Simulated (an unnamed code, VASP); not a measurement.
# One calculation of Si2MoN4, two programs

File INCAR:

```
SYSTEM = Si2MoN4
  PREC = Accurate
  ENCUT = 520
  EDIFF = 1E-6
  ISMEAR = 0
  SIGMA = 0.04
  LREAL = .False.
  LASPH = .True.
  NELM = 120
  ALGO = Normal
  ISIF = 2
  LWAVE = .False.
  LCHARG = .True.
  LDIPOL = .True.
  IDIPOL = 3
  DIPOL = 0.5 0.5 0.619
  GGA = PE
  IVDW = 12
  LELF = .True.
  LVHAR = .True.
  LVACPOTAV = .True.
  NBANDS = 30
  GGA_COMPAT = .False.
  NELMDL = -8
```

File KPOINTS:

```
regular mesh
0
Gamma
  12 12 1
  0 0 0
```

File POSCAR:

```
Si2MoN4
1.0
    3.0101708064      0.0000000000      0.0000000000
   -1.5050854032      2.6068843881      0.0000000000
    0.0000000000      0.0000000000     29.6000000000
N Si Mo
4 2 1
Direct
    0.6666666667      0.3333333333      0.5034266695
    0.3333333333      0.6666666667      0.5775937427
    0.3333333333      0.6666666667      0.6593825825
    0.6666666667      0.3333333333      0.7341552133
    0.3333333333      0.6666666667      0.5184063004
    0.3333333333      0.6666666667      0.7183978646
    0.0000000000      0.0000000000      0.6184620257
```

Input for the unnamed code:

```yaml
crystal:
  lattice:
    - [3.0101708064, 0.0, 0.0]
    - [-1.5050854032, 2.6068843881, 0.0]
    - [0.0, 0.0, 29.6]
  atoms:
    - { symbol: "N", position: [0.6666666667, 0.3333333333, 0.5034266695] }
    - { symbol: Si, position: [0.3333333333, 0.6666666667, 0.5184063004] }
    - { symbol: "N", position: [0.3333333333, 0.6666666667, 0.5775937427] }
    - { symbol: Mo, position: [0.0, 0.0, 0.6184620257] }
    - { symbol: "N", position: [0.3333333333, 0.6666666667, 0.6593825825] }
    - { symbol: Si, position: [0.3333333333, 0.6666666667, 0.7183978646] }
    - { symbol: "N", position: [0.6666666667, 0.3333333333, 0.7341552133] }
basis:
  ecutwfc: 420
kpoints:
  mp_grid: { grid: [12, 12, 1] }
hamiltonian:
  xc: pbe
  dispersion: d3bj
  pseudopotentials: { kind: paw, paw: { folder: soft_1 } }
scf:
  occupations: { method: gaussian, width: 0.04 }
  n_extra_bands: 8
  max_iter: 160
output:
  forces: true
  eigenvalues: true
  write_density: true
  write_potential: true
  elf: true
  volumetric_format: npy
efield:
  axis: 3
  dipole_correction: true
```

Alike in both runs: task single point; functional PBE; dispersion D3(BJ); k mesh 12 × 12 × 1; occupations gaussian, width 0.04 eV; no spin polarisation.

|  | VASP | unnamed code |
| --- | --- | --- |
| version | VASP 6.6.1 | unnamed code |
| potentials or method | VASP PAW PBE potentials, release 64 (N, Si, Mo_sv), cutoff 520 eV | scalar-relativistic, plane waves, PAW |
| valence electrons in the cell | 42 | 42 |

|  | VASP | unnamed code | unnamed code less VASP |
| --- | --- | --- | --- |
| gap on the k mesh at the Fermi level (eV) | 0.99 | 0.98 | -0.002 |
| least direct gap on the mesh (eV) | 1.60 | 1.60 | 0.000 |
| rms of the force components (eV/Å) | 0.119 | 0.119 | -0.0008 |

The unnamed code's warnings: xc potential rough in thin density.

Time and hardware:

- unnamed code: 2.7 s of wall time on 4 threads of an Intel Xeon 6975P-C (Granite Rapids), started by `dft run input.yaml --threads 4 --pin off --max-ram 10240MiB --backend cpu --events-out ev --progress --plain --runs-dir out`.

Each run was timed once on a shared host, so it is rough. A time includes anything else that the run computed. The unnamed code was a development build.
